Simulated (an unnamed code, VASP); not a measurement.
# LiTlS2: VASP beside the unnamed code

POSCAR

```
LiTlS2
1.0
    4.0667718546      0.0000000000      0.0000000000
    0.0000000000      4.0667718546      0.0000000000
    0.0000000000      0.0000000000      5.7187778110
Li S Tl
1 2 1
Direct
    0.0000000000      0.0000000000      0.0000000000
    0.0000000000      0.5000000000      0.2309016903
    0.5000000000      0.0000000000      0.7690983097
    0.5000000000      0.5000000000      0.5000000000
```

File INCAR.step1:

```
SYSTEM = LiTlS2
ALGO = Normal
EDIFF = 1E-5
ENCUT = 520
GGA = PE
ISIF = 2
ISMEAR = 1
LASPH = .True.
LCHARG = .False.
LREAL = .False.
LWAVE = .True.
NBANDS = 22
NELM = 100
PREC = Accurate
SIGMA = 0.05
```

Contents of INCAR.step2:

```
SYSTEM = LiTlS2
ALGO = Normal
EDIFF = 1E-6
ENCUT = 520
GGA = PE
HFSCREEN = 0.2079
ISIF = 2
ISMEAR = 1
ISTART = 1
LASPH = .True.
LCHARG = .False.
LHFCALC = .True.
LREAL = .False.
LWAVE = .False.
NBANDS = 22
NELM = 100
PREC = Accurate
PRECFOCK = Normal
SIGMA = 0.05
```

KPOINTS

```
k-points
0
Gamma
  4 4 2
  0 0 0
```

Input for the unnamed code:

```yaml
crystal:
  lattice:
    - [4.0667718546, 0.0, 0.0]
    - [0.0, 4.0667718546, 0.0]
    - [0.0, 0.0, 5.718777811]
  atoms:
    - { symbol: Li, position: [0.0, 0.0, 0.0] }
    - { symbol: S, position: [0.0, 0.5, 0.2309016903] }
    - { symbol: Tl, position: [0.5, 0.5, 0.5] }
    - { symbol: S, position: [0.5, 0.0, 0.7690983097] }
kpoints:
  mp_grid: { grid: [4, 4, 2] }
hamiltonian:
  xc: hse06
scf:
  occupations: { method: cold, width: 0.05 }
  n_extra_bands: 5
output:
  forces: true
  stress: true
  eigenvalues: true
```

Alike in both runs: task single point; functional HSE06; k mesh 4 × 4 × 2; no spin polarisation.

|  | VASP | unnamed code |
| --- | --- | --- |
| version | VASP 6.6.1 | unnamed code |
| potentials or method | VASP PAW PBE potentials, release 64 (Li_sv, S, Tl_d) | plane waves |
| plane-wave cutoff (eV) | 520 | 420 |
| occupations | methfessel-paxton of order 1, width 0.05 eV | cold, width 0.05 eV |
| valence electrons in the cell | 28 | 28 |

VASP gave:

| Item | Value |
| --- | --- |
| gap on the k mesh at the Fermi level (eV) | 1.80 |
| rms of the force components (eV/Å) | 0.069 |

Q: Which values does the unnamed code return?

A: gap on the k mesh at the Fermi level (eV): 1.79; rms of the force components (eV/Å): 0.066.

The unnamed code's warnings: stress exchange threshold loose, stress scf threshold loose.

The k mesh is coarse, so the values compare programs but aren't converged. Spin-orbit coupling is off throughout. Noted on VASP's run: the cutoff is under 1.25 times that of the potentials, so the pressure is a little rough.

Cost of the runs:

|  | VASP | unnamed code |
| --- | --- | --- |
| wall time | not given | 10 s |
| run on | 1 core | 4 threads |
| processor | AMD EPYC 7R43 (Zen 3) | not recorded |
| launch command | `mpirun -np 1 vasp_std > vasp.out` | `dft run input.yaml --threads 4 --pin off --max-ram 3686MiB --backend cpu --events-out ev --progress --plain --runs-dir out` |

Each time is that of a single run on a host shared with other jobs, which can slow it. A time includes anything else that the run computed. The unnamed code was a development build. These times show the scale of the cost.
